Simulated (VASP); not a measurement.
# WBr4F2 (P4/mmm) in VASP: single point with PBE

Aim: the single point of WBr4F2 with PBE.

Program: VASP 6.6.1. These are calculated values, not measurements. Logs are shortened: lines on timing, memory, paths and dates and some standing lists are left out, and cuts for length are marked.

### Step 1. The cell of the first run

Symmetry: P4/mmm, No. 123, tetragonal system. Conventional cell: a = 7.094 Å, b = 7.094 Å, c = 3.663 Å, α = 90.00°, β = 90.00°, γ = 90.00°. W (site symmetry 4/mmm) has 4 Br at 2.37 Å within 3.1 Å. Br (site symmetry m2m) has 1 W at 2.37 Å and 4 F at 3.11 Å within 3.2 Å. F (site symmetry mmm) has 8 Br at 3.11 Å and 2 F at 3.66 Å and 4 W at 3.99 Å within 4.1 Å.

The cell was generated, and may not be a known phase.

### Step 2. Single point, PBE

Input file INCAR:

```
ALGO = Normal
EDIFF = 1E-6
ENCUT = 600
GGA = PE
GGA_COMPAT = False
ISIF = 2
ISMEAR = 0
LASPH = True
LCHARG = False
LREAL = False
LWAVE = False
NBANDS = 37
NELM = 120
PREC = Accurate
SIGMA = 0.15
```

Input file KPOINTS:

```
k-points
0
Gamma
  2 2 3
```

Input file POSCAR:

```
WBr4F2
1.0
    7.0936442950      0.0000000000      0.0000000000
    0.0000000000      7.0936442950      0.0000000000
    0.0000000000      0.0000000000      3.6627658682
W Br F
1 4 2
Direct
    0.0000000000      0.0000000000      0.0000000000
    0.2361430995      0.7638569005      0.0000000000
    0.2361430995      0.2361430995      0.0000000000
    0.7638569005      0.7638569005      0.0000000000
    0.7638569005      0.2361430995      0.0000000000
    0.0000000000      0.5000000000      0.5000000000
    0.5000000000      0.0000000000      0.5000000000
```

Potentials or basis: VASP PAW PBE potentials, release 64 (W_sv, Br, F).

On the command line:

```console
> cat potpaw_PBE.64/W_sv/POTCAR potpaw_PBE.64/Br/POTCAR potpaw_PBE.64/F/POTCAR > POTCAR
> mpirun -np 1 vasp_std > vasp.out
```

OUTCAR:

```text
EDIFF = 1E-6
   ENCUT = 600
   GGA = PE
   ISIF = 2
   ISMEAR = 0
   LASPH = True
   LREAL = False
   NELM = 120
   PREC = Accurate

 ion  position               nearest neighbor table
   1  0.000  0.000  0.000-   2 2.37   3 2.37   4 2.37   5 2.37
   2  0.236  0.764  0.000-   1 2.37
   3  0.236  0.236  0.000-   1 2.37
   4  0.764  0.764  0.000-   1 2.37
   5  0.764  0.236  0.000-   1 2.37
   6  0.000  0.500  0.500-
   7  0.500  0.000  0.500-

  LATTYP: Found a simple tetragonal cell.
 ALAT       =     7.0936442950
 C/A-ratio  =     0.5163447328

  Lattice vectors:

 A1 = (   7.0936442950,   0.0000000000,   0.0000000000)
 A2 = (   0.0000000000,   7.0936442950,   0.0000000000)
 A3 = (   0.0000000000,   0.0000000000,   3.6627658682)

Analysis of symmetry for initial positions (statically):
=====================================================================
 Subroutine PRICEL returns:
 Original cell was already a primitive cell.

 Routine SETGRP: Setting up the symmetry group for a
 simple tetragonal supercell.

 Subroutine GETGRP returns: Found 16 space group operations
 (whereof 16 operations were pure point group operations)
 out of a pool of 16 trial point group operations.

The static configuration has the point symmetry D_4h.

Analysis of symmetry for dynamics (positions and initial velocities):
=====================================================================
 Subroutine PRICEL returns:
 Original cell was already a primitive cell.

 Routine SETGRP: Setting up the symmetry group for a
 simple tetragonal supercell.

 Subroutine GETGRP returns: Found 16 space group operations
 (whereof 16 operations were pure point group operations)
 out of a pool of 16 trial point group operations.

The dynamic configuration has the point symmetry D_4h.

 Subroutine INISYM returns: Found 16 space group operations
 (whereof 16 operations are pure point group operations),
 and found     1 'primitive' translations

----------------------------------------------------------------------------------------

                                     Primitive cell

  volume of cell :     184.3096

[... 78 lines left out ...]
   NELM   =    120;   NELMIN=  2; NELMDL= -5     # of ELM steps
   EDIFF  = 0.1E-05   stopping-criterion for ELM
   LREAL  =      F    real-space projection
   EDIFFG = 0.1E-04   stopping-criterion for IOM
   NSW    =      0    number of steps for IOM
   IBRION =     -1    ionic relax: 0-MD 1-quasi-New 2-CG
   NFREE  =      0    steps in history (QN), initial steepest desc. (CG)
   ISIF   =      2    stress and relaxation
   ISYM   =      2    0-nonsym 1-usesym 2-fastsym
   POTIM  = 0.5000    time-step for ionic-motion
   TEBEG  =    0.0;   TEEND  =   0.0 temperature during run
   PSTRESS=    0.0 pullay stress
   NELECT =      56.0000    total number of electrons
   NUPDOWN=      -1.0000    fix difference up-down
   EMIN   =  10.00;   EMAX   =-10.00  energy-range for DOS
   EFERMI =   0.00;   METHOD = LEGACY
   ISMEAR =     0;   SIGMA  =   0.15  broadening in eV -4-tet -1-fermi 0-gaus
   EFERMI_NEDOS =   21; number of points for ismear=-14 and -15
   IALGO  =     38    algorithm
   IMIX   =      4    mixing-type and parameters
     AMIX     =   0.40;   BMIX     =  1.00
     AMIX_MAG =   1.60;   BMIX_MAG =  1.00
  volume/ion in A,a.u.               =      26.33       177.68
  Fermi-wavevector in a.u.,A,eV,Ry     =   1.100580  2.079794 16.480407  1.211276
  Thomas-Fermi vector in A             =   2.236993
   LORBIT       =      0    0 simple, 1 ext, 2 COOP (PROOUT), +10 PAW based schemes
   GGA     = PE    functional components
   LHFCALC =     F    Hartree Fock is set to
   AEXX    =    0.0000 exact exchange contribution
   IVDW    =     0    specifies the selected vdW correction
   LEPSILON=     F    determine dielectric tensor
   LRPA    =     F    only Hartree local field effects (RPA)
 non-spin polarized calculation
 Gauss-broadening in eV      SIGMA  =   0.15
  energy-cutoff  :      600.00
  volume of cell :      184.31
 maximum number of plane-waves:      6176
 NGX is ok and might be reduce to    60

 number of electron      56.0000005 magnetization

 Free energy of the ion-electron system (eV)
  ---------------------------------------------------
  ext. energy  EPLUGINS =         0.00000000
  ---------------------------------------------------
  free energy    TOTEN  =       -23.97678610 eV

  energy without entropy =      -23.88125232  energy(sigma->0) =      -23.92901921

 E-fermi :   0.1229     XC(G=0):  -8.3402

 val. band max:        0.0534198257   @ k =   0.5000   0.0000   0.0000
 cond. band min:       0.1392768116   @ k =   0.5000   0.0000   0.0000
 fundamental gap:      0.0858569859
 Fermi energy:         0.1229117953

 k-point     1 :       0.0000    0.0000    0.0000
  band No.  band energies     occupation
      1     -75.0306      2.00000
      2     -39.1891      2.00000
      3     -39.1718      2.00000
      4     -39.1718      2.00000
      5     -19.2164      2.00000
      6     -19.1983      2.00000
[... 229 lines left out ...]
     36       8.6021      0.00000
     37      10.0581      0.00000

------------------------ aborting loop because EDIFF is reached ----------------------------------------

  FORCE on cell =-STRESS in cart. coord.  units (eV):
  Direction    XX          YY          ZZ          XY          YZ          ZX
  --------------------------------------------------------------------------------------
  -------------------------------------------------------------------------------------
  Total        0.3741158      0.3741158     -0.1221425      0.0000000      0.0000000     -0.0000000
  in kB        3.2521361      3.2521361     -1.0617672      0.0000000      0.0000000     -0.0000000
  external PRESSURE =       1.8141683 kB  Pullay stress =       0.0000000 kB

 VOLUME and BASIS-vectors are now :
 -----------------------------------------------------------------------------
  energy-cutoff  :      600.00
  volume of cell :      184.31
      direct lattice vectors                 reciprocal lattice vectors
     7.093644295  0.000000000  0.000000000     0.140971264  0.000000000  0.000000000
     0.000000000  7.093644295  0.000000000     0.000000000  0.140971264  0.000000000
     0.000000000  0.000000000  3.662765868     0.000000000  0.000000000  0.273017724

 POSITION                                       TOTAL-FORCE (eV/Angst)
 -----------------------------------------------------------------------------------
      0.00000      0.00000      0.00000        -0.000000      0.000000      0.000000
      1.67512      5.41853      0.00000         0.007153     -0.007153      0.000000
      1.67512      1.67512      0.00000         0.007153      0.007153      0.000000
      5.41853      5.41853      0.00000        -0.007153     -0.007153      0.000000
      5.41853      1.67512      0.00000        -0.007153      0.007153     -0.000000
      0.00000      3.54682      1.83138        -0.000000      0.000000      0.000000
      3.54682      0.00000      1.83138        -0.000000      0.000000      0.000000
 -----------------------------------------------------------------------------------
    total drift:                                0.000000      0.000000      0.000000

  FREE ENERGIE OF THE ION-ELECTRON SYSTEM (eV)
  ---------------------------------------------------
  free  energy   TOTEN  =       -23.9767860991 eV

  energy  without entropy=      -23.8812523207  energy(sigma->0) =      -23.92901921
```

stdout:

```text
POSCAR found type information on POSCAR W BrF
 POSCAR found :  3 types and       7 ions
 scaLAPACK will be used
 LDA part: xc-table for (Slater+PW92), standard interpolation
 POSCAR, INCAR and KPOINTS ok, starting setup
 FFT: planning ... GRIDC
 FFT: planning ... GRID_SOFT
 FFT: planning ... GRID
 WAVECAR not read
 entering main loop
```

Wall time 87 s (1 thread of Intel Xeon 8481C, shared host); peak memory 0.35 GiB.

What came out:

```yaml
Free_energy: -23.9768 eV
Pressure: 0.2 GPa
Largest_force: 0.010 eV/Å
Band_gap_on_the_k_mesh: zero (bands 28 and 29 overlap by 0.07 eV)
```

Forces on the atoms (eV/Å):
```
W    0.000  0.000  0.000
Br   0.007 -0.007  0.000
Br   0.007  0.007  0.000
Br  -0.007 -0.007  0.000
Br  -0.007  0.007  0.000
F    0.000  0.000  0.000
F    0.000  0.000  0.000
```

Stress tensor (GPa, compression positive):
```
 0.33  0.00  0.00
 0.00  0.33  0.00
 0.00  0.00 -0.11
```

Caveat: the k points lie up to 0.57 Å⁻¹ apart; spin-orbit coupling is left out, which moves the levels of the heavy elements.

The gap in the log of VASP goes by the Fermi energy; the results here count the filled bands.